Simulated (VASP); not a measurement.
# MgSe (Fm-3m) in VASP: notebook, part 2 of 2

VASP 6.6.1. Earlier steps stand in the parts before.

## (3) Single point, PBE

File INCAR:

```
SYSTEM = MgSe
PREC     = Accurate       ! precision mode
ENCUT    = 600            ! plane-wave cutoff, eV
EDIFF    = 1E-6           ! SCF threshold, eV
ISMEAR   = -1             ! smearing method
SIGMA    = 0.1            ! smearing width, eV
LREAL    = .False.        ! projectors in reciprocal space
LASPH    = .True.         ! aspherical terms in the spheres
NELM     = 120            ! most SCF steps
ALGO     = Normal         ! electronic algorithm
ISIF     = 2              ! what is computed and relaxed
LWAVE    = .False.        ! write WAVECAR
LCHARG   = .False.        ! write CHGCAR
GGA      = PE             ! functional
NBANDS   = 11             ! bands
ISYM     = 0            
GGA_COMPAT= .False.
```

File KPOINTS:

```
regular mesh
0
Gamma
  6 6 6
  0 0 0
```

File POSCAR:

```
MgSe
1.0
    0.0000000000      2.7321720000      2.7321720000
    2.7321720000      0.0000000000      2.7321720000
    2.7321720000      2.7321720000      0.0000000000
Mg Se
1 1
Direct
    0.0000000000      0.0000000000      0.0000000000
    0.5000000000      0.5000000000      0.5000000000
```

Potentials or basis: VASP PAW PBE potentials, release 64 (Mg, Se).

Run with:

```bash
$ cat potpaw_PBE.64/Mg/POTCAR potpaw_PBE.64/Se/POTCAR > POTCAR
$ mpirun -np 1 vasp_std > vasp.out
```

OUTCAR:

```text
SYSTEM = MgSe
   PREC = Accurate
   ENCUT = 600
   EDIFF = 1E-6
   ISMEAR = -1
   LREAL = .False.
   LASPH = .True.
   NELM = 120
   ISIF = 2
   GGA = PE
   ISYM = 0

 ion  position               nearest neighbor table
   1  0.000  0.000  0.000-   2 2.73   2 2.73   2 2.73   2 2.73   2 2.73   2 2.73
   2  0.500  0.500  0.500-   1 2.73   1 2.73   1 2.73   1 2.73   1 2.73   1 2.73

IMPORTANT INFORMATION: All symmetrisations will be switched off!
NOSYMM: (Re-)initialisation of all symmetry stuff for point group C_1.

----------------------------------------------------------------------------------------

                                     Primitive cell

  volume of cell :      40.7900

  direct lattice vectors                    reciprocal lattice vectors
     0.000000000  2.732172000  2.732172000    -0.183004584  0.183004584  0.183004584
     2.732172000  0.000000000  2.732172000     0.183004584 -0.183004584  0.183004584
     2.732172000  2.732172000  0.000000000     0.183004584  0.183004584 -0.183004584

  length of vectors
     3.863874697  3.863874697  3.863874697     0.316973237  0.316973237  0.316973237

  position of ions in fractional coordinates (direct lattice)
     0.000000000  0.000000000  0.000000000
     0.500000000  0.500000000  0.500000000

  ion indices of the primitive-cell ions
   primitive index   ion index
                 1           1
                 2           2

----------------------------------------------------------------------------------------

 KPOINTS: regular mesh

Automatic generation of k-mesh.
 Grid dimensions read from file:
 generate k-points for:    6    6    6

 Generating k-lattice:

  Cartesian coordinates                     Fractional coordinates (reciprocal lattice)
    -0.030500764  0.030500764  0.030500764     0.166666667  0.000000000  0.000000000
     0.030500764 -0.030500764  0.030500764     0.000000000  0.166666667  0.000000000
     0.030500764  0.030500764 -0.030500764     0.000000000  0.000000000  0.166666667

  Length of vectors
[... 80 lines left out ...]
   GGA     = PE    functional components
   LHFCALC =     F    Hartree Fock is set to
   AEXX    =    0.0000 exact exchange contribution
   IVDW    =     0    specifies the selected vdW correction
   LEPSILON=     F    determine dielectric tensor
   LRPA    =     F    only Hartree local field effects (RPA)
 non-spin polarized calculation
  energy-cutoff  :      600.00
  volume of cell :       40.79
 maximum number of plane-waves:      1380
   NGX = 15   NGY = 15   NGZ = 15

 number of electron       8.0000000 magnetization

 Free energy of the ion-electron system (eV)
  ---------------------------------------------------
  ext. energy  EPLUGINS =         0.00000000
  ---------------------------------------------------
  free energy    TOTEN  =        -7.48177326 eV

  energy without entropy =       -7.48176055  energy(sigma->0) =       -7.48176690

 E-fermi :   4.1125     XC(G=0):  -9.4589

 val. band max:        3.1699753651   @ k =   0.0000   0.0000   0.0000
 cond. band min:       4.9562092180   @ k =   0.0000   0.5000   0.5000
 fundamental gap:      1.7862338529
 Fermi energy:         4.1125313010

 k-point     1 :       0.0000    0.0000    0.0000
  band No.  band energies     occupation
      1      -9.7334      2.00000
      2       3.1700      1.99984
      3       3.1700      1.99984
      4       3.1700      1.99984
      5       5.7164      0.00000
      6      10.5818      0.00000
      7      10.5818      0.00000
      8      10.5818      0.00000
      9      13.1242      0.00000
     10      13.1242      0.00000
     11      14.1377      0.00000
[... 309 lines left out ...]
 k-point    24 :       0.3333    0.3333    0.1667
  band No.  band energies     occupation
      1      -8.9926      2.00000
      2      -0.1632      2.00000
      3       2.1260      2.00000
      4       2.2417      2.00000
      5       7.6011      0.00000
      6       9.1090      0.00000
      7       9.9093      0.00000
      8      11.3165      0.00000
      9      13.3487      0.00000
     10      14.9038      0.00000
     11      15.1820      0.00000

 [... further k-points ...]

------------------------ aborting loop because EDIFF is reached ----------------------------------------

  FORCE on cell =-STRESS in cart. coord.  units (eV):
  Direction    XX          YY          ZZ          XY          YZ          ZX
  --------------------------------------------------------------------------------------
  -------------------------------------------------------------------------------------
  Total        0.3665433      0.3665462      0.3665511     -0.0000003      0.0000010      0.0000028
  in kB       14.3973254     14.3974363     14.3976308     -0.0000101      0.0000404      0.0001082
  external PRESSURE =      14.3974642 kB  Pullay stress =       0.0000000 kB

 VOLUME and BASIS-vectors are now :
 -----------------------------------------------------------------------------
  energy-cutoff  :      600.00
  volume of cell :       40.79
      direct lattice vectors                 reciprocal lattice vectors
     0.000000000  2.732172000  2.732172000    -0.183004584  0.183004584  0.183004584
     2.732172000  0.000000000  2.732172000     0.183004584 -0.183004584  0.183004584
     2.732172000  2.732172000  0.000000000     0.183004584  0.183004584 -0.183004584

 POSITION                                       TOTAL-FORCE (eV/Angst)
 -----------------------------------------------------------------------------------
      0.00000      0.00000      0.00000         0.000000      0.000000     -0.000000
      2.73217      2.73217      2.73217        -0.000000     -0.000000      0.000000
 -----------------------------------------------------------------------------------
    total drift:                                0.000001      0.000002      0.000000

  FREE ENERGIE OF THE ION-ELECTRON SYSTEM (eV)
  ---------------------------------------------------
  free  energy   TOTEN  =        -7.4817732554 eV

  energy  without entropy=       -7.4817605459  energy(sigma->0) =       -7.48176690
```

Run time: 59 s. Hardware: 1 thread of AMD EPYC 7R13 (Zen 3), shared host; peak memory 0.19 GiB.

Results:

```
Free energy            : -7.4818 eV
Pressure               : 1.4 GPa
Band gap on the k mesh : 1.79 eV (least direct gap 2.55 eV)
```
